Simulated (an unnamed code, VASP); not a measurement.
Two plane-wave programs on Sn

INCAR

```
SYSTEM = Sn
ALGO = Fast
EDIFF = 1E-6
ENCUT = 520
GGA = PS
ISIF = 2
ISMEAR = 0
LASPH = .True.
LCHARG = .True.
LELF = .True.
LREAL = .False.
LVHAR = .True.
LWAVE = .False.
NBANDS = 21
NELM = 100
PREC = Accurate
SIGMA = 0.15
```

The input KPOINTS:

```
k-points
0
Gamma
  12 12 12
  0 0 0
```

The input POSCAR:

```
Sn
1.0
    0.0000000000      3.1969160000      3.2456000000
    3.2942840000      0.0000000000      3.2456000000
    3.2942840000      3.1969160000      0.0000000000
Sn
2
Direct
    0.5000000000      0.5000000000      0.5000000000
    0.7500000000      0.7500000000      0.7500000000
```

Input for the unnamed code:

```yaml
crystal:
  lattice:
    - [0.0, 3.196916, 3.2456]
    - [3.294284, 0.0, 3.2456]
    - [3.294284, 3.196916, 0.0]
  atoms:
    - { symbol: Sn, position: [0.5, 0.5, 0.5] }
    - { symbol: Sn, position: [0.75, 0.75, 0.75] }
basis:
  ecutwfc: 420
kpoints:
  mp_grid: { grid: [12, 12, 12] }
hamiltonian:
  xc: pbesol
scf:
  occupations: { method: gaussian, width: 0.15 }
output:
  forces: true
  stress: true
  eigenvalues: true
```

Change from the starting cell: strain +0.0150 x Voigt [1, -1, 0, 0, 0, 0], atoms carried along.

Alike in both runs: task single point; functional PBEsol; k mesh 12 × 12 × 12; occupations gaussian, width 0.15 eV; no spin polarisation.

|  | VASP | unnamed code |
| --- | --- | --- |
| version | VASP 6.6.1 | unnamed code |
| potentials or method | VASP PAW PBE potentials, release 64 (Sn_d) | scalar-relativistic, plane waves, PAW |
| plane-wave cutoff (eV) | 520 | 420 |
| valence electrons in the cell | 28 | 28 |

The unnamed code gave:

- gap on the k mesh at the Fermi level (eV): none
- pressure (GPa): 1.0
- traceless stress, the component that is largest in VASP (GPa): -0.46

Estimate VASP's values.

gap on the k mesh at the Fermi level (eV): none; pressure (GPa): 0.9; traceless stress, the component that is largest in VASP (GPa): -0.46.

VASP's potentials were made for PBE, not for PBEsol. A gap of «none» marks a metal or a gap that the smearing closes.

Cost of the runs:

|  | unnamed code | VASP |
| --- | --- | --- |
| wall time | 8.8 s | not given |
| run on | 1 thread | 1 core |
| processor | Intel Xeon 6975P-C (Granite Rapids) | Intel Xeon 6975P-C (Granite Rapids) |
| launch command | `dft run input.yaml --threads 1 --pin off --max-ram 2560MiB --backend cpu --events-out ev --progress --plain --runs-dir out` | `mpirun -np 1 vasp_std > vasp.out` |

Each run was timed once on a shared host, so it is rough. A run may also have computed things that aren't shown. The unnamed code was a development build.
